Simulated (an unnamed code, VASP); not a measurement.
**One calculation of Ru, two programs**

File INCAR:

```
SYSTEM = Ru
  PREC = Accurate
  ENCUT = 520
  EDIFF = 1E-6
  ISMEAR = 0
  SIGMA = 0.15
  LREAL = .FALSE.
  LASPH = .TRUE.
  NELM = 60
  ALGO = Fast
  ISIF = 2
  LWAVE = .FALSE.
  LCHARG = .FALSE.
  GGA = PS
  NBANDS = 21
```

File KPOINTS:

```
Automatic mesh
0
G
  30 30 16
  0 0 0
```

Contents of POSCAR:

```
Ru
1.0
    2.4643041392      0.0000000000      0.0000000000
   -1.2321520696      2.1341499872      0.0000000000
    0.0000000000      0.0000000000      5.0646264277
Ru
2
Direct
    0.3333333333      0.6666666667      0.2500000000
    0.6666666667      0.3333333333      0.7500000000
```

Input for the unnamed code:

```yaml
crystal:
  lattice:
    - [2.4643041392, 0.0, 0.0]
    - [-1.2321520696, 2.1341499872, 0.0]
    - [0.0, 0.0, 5.0646264277]
  atoms:
    - { symbol: Ru, position: [0.3333333333, 0.6666666667, 0.25] }
    - { symbol: Ru, position: [0.6666666667, 0.3333333333, 0.75] }
basis:
  ecutwfc: 420
kpoints:
  mp_grid: { grid: [30, 30, 16] }
hamiltonian:
  xc: pbesol
scf:
  occupations: { method: gaussian, width: 0.15 }
output:
  forces: true
  stress: true
  eigenvalues: true
```

Alike in both runs: task single point; functional PBEsol; k mesh 30 × 30 × 16; occupations gaussian, width 0.15 eV; no spin polarisation.

```csv
,VASP,unnamed code
version,VASP 6.6.1,unnamed code
potentials or method,"VASP PAW PBE potentials, release 64 (Ru_pv)","scalar-relativistic, plane waves, PAW"
plane-wave cutoff (eV),520,420
valence electrons in the cell,28,32
```

VASP gave:

| Item | Value |
| --- | --- |
| gap on the k mesh at the Fermi level (eV) | none |
| pressure (GPa) | 26.3 |
| traceless stress, the component that is largest in VASP (GPa) | -67.41 |

Task: What did the unnamed code give for the same quantities?

Result: gap on the k mesh at the Fermi level (eV): none; pressure (GPa): 25.9; traceless stress, the component that is largest in VASP (GPa): -67.14.

VASP's potentials were made for PBE, not for PBEsol. A gap of «none» marks a metal or a gap that the smearing closes. VASP's potentials hold 28 valence electrons a cell and the unnamed code's 32, so a difference there can come from the potentials and not from the codes.

Run times:

- unnamed code: 21 s of wall time on 1 thread of an Arm Neoverse V1, started by `dft run input.yaml --threads 1 --pin off --max-ram 2560MiB --backend cpu --events-out ev --progress --plain --runs-dir out`.

Each time is that of a single run on a shared host, so it is rough. A run may also have computed things that aren't shown. The unnamed code was a development build.
